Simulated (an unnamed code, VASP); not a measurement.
# One calculation of CaIrC4N4, two programs

```
Ca Ir C N
1.0
     6.54864    0.00000    0.00000
     0.00000    6.54864    0.00000
     0.00000    0.00000    6.54864
Ca Ir C N
1 1 4 4
Direct
  0.00000 0.00000 0.00000
  0.50000 0.50000 0.50000
  0.21936 0.21936 0.21936
  0.21936 0.78064 0.78064
  0.78064 0.21936 0.78064
  0.78064 0.78064 0.21936
  0.32292 0.32292 0.32292
  0.32292 0.67708 0.67708
  0.67708 0.32292 0.67708
  0.67708 0.67708 0.32292
```

Alike in both runs: functional PBE; k mesh 4 × 4 × 4; occupations gaussian, width 0.1 eV; collinear spin.

The unnamed code relaxed the structure, and its values are those at the end. VASP's run is a single point on that final structure, the one shown.

|  | VASP | unnamed code |
| --- | --- | --- |
| version | VASP 6.6.1 | unnamed code |
| potentials or method | VASP PAW PBE potentials, release 64 (Ca_sv, Ir, C, N) | scalar-relativistic, plane waves, PAW |
| plane-wave cutoff (eV) | 520 | 420 |
| valence electrons in the cell | 55 | 63 |

```tsv
	VASP	unnamed code	unnamed code less VASP
gap on the k mesh at the Fermi level (eV)	1.14	1.14	+0.006
least direct gap on the mesh (eV)	1.14	1.14	+0.006
pressure (GPa)	0.5	0.2	-0.34
rms of the force components (eV/Å)	0.153	0.009	-0.1437
net moment per atom (μB)	0.30	0.30	0.000
size of the moment on the site where the two differ most (μB)	1.93	1.26	-0.668
```

Site moments also hang on the region over which each program counts them. VASP's potentials hold 55 valence electrons a cell and the unnamed code's 63, so a difference there can come from the potentials and not from the codes.

Neither program's run includes spin-orbit coupling. Noted on VASP's run: the standard files for N, O and F lose accuracy on very short bonds.

Run times:

- unnamed code: 42 s of wall time on 1 thread of an AMD EPYC 9R45 (Zen 5), started by `dft run input.yaml --threads 1 --pin off --max-ram 2560MiB --backend cpu --events-out ev --progress --plain --runs-dir out`.

Each time is that of a single run on a host shared with other jobs, which can slow it. The unnamed code's time covers its whole relaxation, of 7 steps. The unnamed code was a development build. These times show the scale of the cost.
